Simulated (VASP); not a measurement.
# TbHgB4 (P-6m2) in VASP: single point with PBE

Aim: the single point of TbHgB4 with PBE.

Everything below comes from runs of VASP 6.6.1. Logs are shortened: lines on timing, memory, paths and dates and some standing lists are left out, and cuts for length are marked.

## (1) The cell of the first run

Symmetry: P-6m2, No. 187, hexagonal system. Conventional cell: a = 5.065 Å, b = 5.065 Å, c = 5.018 Å, α = 90.00°, β = 90.00°, γ = 120.00°. Tb (site symmetry -6m2) has 8 B at 2.51 to 2.59 Å within 3.3 Å. B (site symmetry mm2) has 2 B at 1.62 Å within 2.2 Å. Within 3.3 Å of B (site symmetry -6m2) lie 2 Tb at 2.51 Å and 3 Hg at 2.92 Å. Within 3.5 Å of Hg (site symmetry -6m2) lie 9 B at 2.68 to 2.92 Å.

The cell was generated, and may not be a known phase.

## (2) Single point, PBE

INCAR

```
  ALGO = Normal
  EDIFF = 1E-6
  ENCUT = 600
  GGA = PE
  GGA_COMPAT = F
  ISIF = 2
  ISMEAR = 0
  LASPH = T
  LCHARG = F
  LMAXMIX = 6
  LREAL = F
  LWAVE = F
  NBANDS = 30
  NELM = 200
  PREC = Accurate
  SIGMA = 0.2
```

KPOINTS

```
k-points
0
Gamma
  4 4 4
```

POSCAR

```
TbHgB4
1.0
    5.0649952862      0.0000000000      0.0000000000
   -2.5324976431      4.3864145879      0.0000000000
    0.0000000000      0.0000000000      5.0180059557
Tb B Hg
1 4 1
Direct
    0.3333333333      0.6666666667      0.0000000000
    0.8933610885      0.1066389115      0.0000000000
    0.8933610885      0.7867221770      0.0000000000
    0.2132778230      0.1066389115      0.0000000000
    0.3333333333      0.6666666667      0.5000000000
    0.0000000000      0.0000000000      0.5000000000
```

Potentials or basis: VASP PAW PBE potentials, release 64 (Tb, B, Hg).

Started as:

```sh
$ cat potpaw_PBE.64/Tb/POTCAR potpaw_PBE.64/B/POTCAR potpaw_PBE.64/Hg/POTCAR > POTCAR
$ mpirun -np 1 vasp_std > vasp.out
```

OUTCAR:

```text
EDIFF = 1E-6
   ENCUT = 600
   GGA = PE
   ISIF = 2
   ISMEAR = 0
   LASPH = T
   LREAL = F
   NELM = 200
   PREC = Accurate

 ion  position               nearest neighbor table
   1  0.333  0.667  0.000-   5 2.51   5 2.51   3 2.59   4 2.59   2 2.59   2 2.59   3 2.59   4 2.59

   2  0.893  0.107  0.000-   4 1.62   3 1.62   1 2.59   1 2.59   6 2.68   6 2.68
   3  0.893  0.787  0.000-   2 1.62   4 1.62   1 2.59   1 2.59   6 2.68   6 2.68
   4  0.213  0.107  0.000-   2 1.62   3 1.62   1 2.59   1 2.59   6 2.68   6 2.68
   5  0.333  0.667  0.500-   1 2.51   1 2.51   6 2.92   6 2.92   6 2.92
   6  0.000  0.000  0.500-   2 2.68   4 2.68   2 2.68   4 2.68   3 2.68   3 2.68   5 2.92   5 2.92
                             5 2.92

  LATTYP: Found a hexagonal cell.
 ALAT       =     5.0649952862
 C/A-ratio  =     0.9907227297

  Lattice vectors:

 A1 = (   5.0649952862,   0.0000000000,   0.0000000000)
 A2 = (  -2.5324976431,   4.3864145879,   0.0000000000)
 A3 = (   0.0000000000,   0.0000000000,   5.0180059557)

Analysis of symmetry for initial positions (statically):
=====================================================================
 Subroutine PRICEL returns:
 Original cell was already a primitive cell.

 Routine SETGRP: Setting up the symmetry group for a
 hexagonal supercell.

 Subroutine GETGRP returns: Found 12 space group operations
 (whereof 12 operations were pure point group operations)
 out of a pool of 24 trial point group operations.

The static configuration has the point symmetry D_3h.

Analysis of symmetry for dynamics (positions and initial velocities):
=====================================================================
 Subroutine PRICEL returns:
 Original cell was already a primitive cell.

 Routine SETGRP: Setting up the symmetry group for a
 hexagonal supercell.

 Subroutine GETGRP returns: Found 12 space group operations
 (whereof 12 operations were pure point group operations)
 out of a pool of 24 trial point group operations.

The dynamic configuration has the point symmetry D_3h.

 Subroutine INISYM returns: Found 12 space group operations
 (whereof 12 operations are pure point group operations),
 and found     1 'primitive' translations

----------------------------------------------------------------------------------------

                                     Primitive cell

  volume of cell :     111.4859

  direct lattice vectors                    reciprocal lattice vectors
     5.064995286  0.000000000  0.000000000     0.197433550  0.113988313  0.000000000
    -2.532497643  4.386414588  0.000000000     0.000000000  0.227976626  0.000000000
     0.000000000  0.000000000  5.018005956     0.000000000  0.000000000  0.199282346

  length of vectors
     5.064995286  5.064995286  5.018005956     0.227976626  0.227976626  0.199282346

  position of ions in fractional coordinates (direct lattice)
     0.333333333  0.666666667  0.000000000
     0.893361089  0.106638911  0.000000000
     0.893361089  0.786722177  0.000000000
     0.213277823  0.106638911  0.000000000
     0.333333333  0.666666667  0.500000000
     0.000000000  0.000000000  0.500000000

  ion indices of the primitive-cell ions
   primitive index   ion index
                 1           1
                 2           2
                 3           3
                 4           4
                 5           5
                 6           6

----------------------------------------------------------------------------------------

 KPOINTS: k-points

Automatic generation of k-mesh.
 Grid dimensions read from file:
 generate k-points for:    4    4    4

 Generating k-lattice:

  Cartesian coordinates                     Fractional coordinates (reciprocal lattice)
     0.049358387  0.028497078  0.000000000     0.250000000  0.000000000  0.000000000
     0.000000000  0.056994157  0.000000000     0.000000000  0.250000000  0.000000000
     0.000000000  0.000000000  0.049820587     0.000000000  0.000000000  0.250000000

  Length of vectors
     0.056994157  0.056994157  0.049820587

  Shift w.r.t. Gamma in fractional coordinates (k-lattice)
     0.000000000  0.000000000  0.000000000

 Subroutine IBZKPT returns following result:
 ===========================================

 Found     12 irreducible k-points:

 Following reciprocal coordinates:
            Coordinates               Weight
  0.000000  0.000000  0.000000      1.000000
  0.250000  0.000000  0.000000      6.000000
  0.500000  0.000000  0.000000      3.000000
  0.250000  0.250000  0.000000      6.000000
  0.000000  0.000000  0.250000      2.000000
  0.250000  0.000000  0.250000     12.000000
  0.500000  0.000000  0.250000      6.000000
  0.250000  0.250000  0.250000     12.000000
  0.000000  0.000000  0.500000      1.000000
  0.250000  0.000000  0.500000      6.000000
  0.500000  0.000000  0.500000      3.000000
  0.250000  0.250000  0.500000      6.000000
   k-points           NKPTS =     12   k-points in BZ     NKDIM =     12   number of bands    NBANDS=     30
   number of dos      NEDOS =    301   number of ions     NIONS =      6
   total plane-waves  NPLWV =  64000
   dimension x,y,z NGX =    40 NGY =   40 NGZ =   40
   dimension x,y,z NGXF=    80 NGYF=   80 NGZF=   80
   ions per type =               1   4   1
   NGX,Y,Z   is equivalent  to a cutoff of  13.13, 13.13, 13.25 a.u.
   NGXF,Y,Z  is equivalent  to a cutoff of  26.26, 26.26, 26.50 a.u.
 SYSTEM =  unknown system
   PREC   = accura    normal or accurate (medium, high low for compatibility)
   ISTART =      0    job   : 0-new  1-cont  2-samecut
   ICHARG =      2    charge: 1-file 2-atom 10-const
   ISPIN  =      1    spin polarized calculation?
   LNONCOLLINEAR =      F non collinear calculations
   LSORBIT =      F    spin-orbit coupling
   LASPH  =      T    aspherical Exc in radial PAW
   ENCUT  =  600.0 eV  44.10 Ry    6.64 a.u.  10.12 10.12 10.02*2*pi/ulx,y,z
   NELM   =    200;   NELMIN=  2; NELMDL= -5     # of ELM steps
   EDIFF  = 0.1E-05   stopping-criterion for ELM
   LREAL  =      F    real-space projection
   EDIFFG = 0.1E-04   stopping-criterion for IOM
   NSW    =      0    number of steps for IOM
   IBRION =     -1    ionic relax: 0-MD 1-quasi-New 2-CG
   NFREE  =      0    steps in history (QN), initial steepest desc. (CG)
   ISIF   =      2    stress and relaxation
   ISYM   =      2    0-nonsym 1-usesym 2-fastsym
   POTIM  = 0.5000    time-step for ionic-motion
   TEBEG  =    0.0;   TEEND  =   0.0 temperature during run
   PSTRESS=    0.0 pullay stress
   NELECT =      43.0000    total number of electrons
   NUPDOWN=      -1.0000    fix difference up-down
   EMIN   =  10.00;   EMAX   =-10.00  energy-range for DOS
   EFERMI =   0.00;   METHOD = LEGACY
   ISMEAR =     0;   SIGMA  =   0.20  broadening in eV -4-tet -1-fermi 0-gaus
   EFERMI_NEDOS =   21; number of points for ismear=-14 and -15
   IALGO  =     38    algorithm
   IMIX   =      4    mixing-type and parameters
     AMIX     =   0.40;   BMIX     =  1.00
     AMIX_MAG =   1.60;   BMIX_MAG =  1.00
  volume/ion in A,a.u.               =      18.58       125.39
  Fermi-wavevector in a.u.,A,eV,Ry     =   1.191675  2.251938 19.321475  1.420088
  Thomas-Fermi vector in A             =   2.327731
   LORBIT       =      0    0 simple, 1 ext, 2 COOP (PROOUT), +10 PAW based schemes
   GGA     = PE    functional components
   LHFCALC =     F    Hartree Fock is set to
   AEXX    =    0.0000 exact exchange contribution
   IVDW    =     0    specifies the selected vdW correction
   LEPSILON=     F    determine dielectric tensor
   LRPA    =     F    only Hartree local field effects (RPA)
 non-spin polarized calculation
 Gauss-broadening in eV      SIGMA  =   0.20
  energy-cutoff  :      600.00
  volume of cell :      111.49
 maximum number of plane-waves:      3764
   NGX = 21   NGY = 21   NGZ = 21

 number of electron      42.9999997 magnetization

 Free energy of the ion-electron system (eV)
  ---------------------------------------------------
  ext. energy  EPLUGINS =         0.00000000
  ---------------------------------------------------
  free energy    TOTEN  =       -23.81072212 eV

  energy without entropy =      -23.36766192  energy(sigma->0) =      -23.58919202

 E-fermi :   1.3311     XC(G=0):  -9.4416

 val. band max:        1.3103352895   @ k =   0.2500   0.2500   0.2500
 cond. band min:       1.3415351882   @ k =   0.2500   0.0000   0.5000
 fundamental gap:      0.0311998987
 Fermi energy:         1.3310926503

 k-point     1 :       0.0000    0.0000    0.0000
  band No.  band energies     occupation
      1     -41.5061      2.00000
      2     -18.6924      2.00000
      3     -18.6589      2.00000
      4     -18.6589      2.00000
      5     -10.3839      2.00000
      6      -5.8547      2.00000
[... 22 lines left out ...]
     29       4.8721      0.00000
     30       4.8721      0.00000

 k-point     2 :       0.2500    0.0000    0.0000
  band No.  band energies     occupation
      1     -41.5060      2.00000
      2     -18.6906      2.00000
      3     -18.6796      2.00000
      4     -18.6624      2.00000
      5     -10.2512      2.00000
      6      -5.7689      2.00000
[... 22 lines left out ...]
     29       4.3108      0.00000
     30       4.7172      0.00000

 k-point     3 :       0.5000    0.0000    0.0000
  band No.  band energies     occupation
      1     -41.5059      2.00000
      2     -18.7001      2.00000
      3     -18.6888      2.00000
      4     -18.6659      2.00000
      5     -10.1160      2.00000
      6      -5.7204      2.00000
[... 286 lines left out ...]
     29       5.3831      0.00000
     30       5.5006      0.00000

 k-point    12 :       0.2500    0.2500    0.5000
  band No.  band energies     occupation
      1     -41.5059      2.00000
      2     -18.7091      2.00000
      3     -18.6893      2.00000
      4     -18.6704      2.00000
      5      -9.5810      2.00000
      6      -6.2558      2.00000
[... 22 lines left out ...]
     29       4.7306      0.00000
     30       5.5568      0.00000

------------------------ aborting loop because EDIFF is reached ----------------------------------------

  FORCE on cell =-STRESS in cart. coord.  units (eV):
  Direction    XX          YY          ZZ          XY          YZ          ZX
  --------------------------------------------------------------------------------------
  -------------------------------------------------------------------------------------
  Total       -1.7178728     -1.7178728     -2.2507905      0.0000000      0.0000000      0.0000000
  in kB      -24.6877604    -24.6877604    -32.3463857      0.0000000      0.0000000      0.0000000
  external PRESSURE =     -27.2406355 kB  Pullay stress =       0.0000000 kB

 VOLUME and BASIS-vectors are now :
 -----------------------------------------------------------------------------
  energy-cutoff  :      600.00
  volume of cell :      111.49
      direct lattice vectors                 reciprocal lattice vectors
     5.064995286  0.000000000  0.000000000     0.197433550  0.113988313  0.000000000
    -2.532497643  4.386414588  0.000000000     0.000000000  0.227976626  0.000000000
     0.000000000  0.000000000  5.018005956     0.000000000  0.000000000  0.199282346

 POSITION                                       TOTAL-FORCE (eV/Angst)
 -----------------------------------------------------------------------------------
     -0.00000      2.92428      0.00000         0.000000      0.000000      0.000000
      4.25481      0.46776      0.00000        -0.111199      0.064201      0.000000
      2.53250      3.45089      0.00000         0.000000     -0.128401     -0.000000
      0.81019      0.46776      0.00000         0.111199      0.064201      0.000000
     -0.00000      2.92428      2.50900         0.000000      0.000000      0.000000
      0.00000      0.00000      2.50900         0.000000      0.000000      0.000000
 -----------------------------------------------------------------------------------
    total drift:                                0.000000     -0.000000     -0.000000

  FREE ENERGIE OF THE ION-ELECTRON SYSTEM (eV)
  ---------------------------------------------------
  free  energy   TOTEN  =       -23.8107221232 eV

  energy  without entropy=      -23.3676619229  energy(sigma->0) =      -23.58919202
```

Wall time 4.4 min (1 thread of Intel Xeon (Emerald Rapids), shared host); peak memory 0.29 GiB.

What came out:

```yaml
Free_energy: -23.8107 eV
Pressure: -2.7 GPa
Largest_force: 0.128 eV/Å
Band_gap_on_the_k_mesh: zero (an odd number of electrons rules out a gap without spin polarisation)
```

Forces on the atoms (eV/Å):
```
Tb   0.000  0.000  0.000
B   -0.111  0.064  0.000
B    0.000 -0.128  0.000
B    0.111  0.064  0.000
B    0.000  0.000  0.000
Hg   0.000  0.000  0.000
```

Stress tensor (GPa, compression positive):
```
-2.47  0.00  0.00
 0.00 -2.47  0.00
 0.00  0.00 -3.23
```

Caveat: spin-orbit coupling is left out, which moves the levels of the heavy elements; an odd number of electrons without spin polarisation forces a metal; a magnetic or distorted state may lie lower; semilocal functionals describe open f shells poorly, which spoils levels, moments and volumes.

The gap in the log of VASP goes by the Fermi energy; the results here count the filled bands.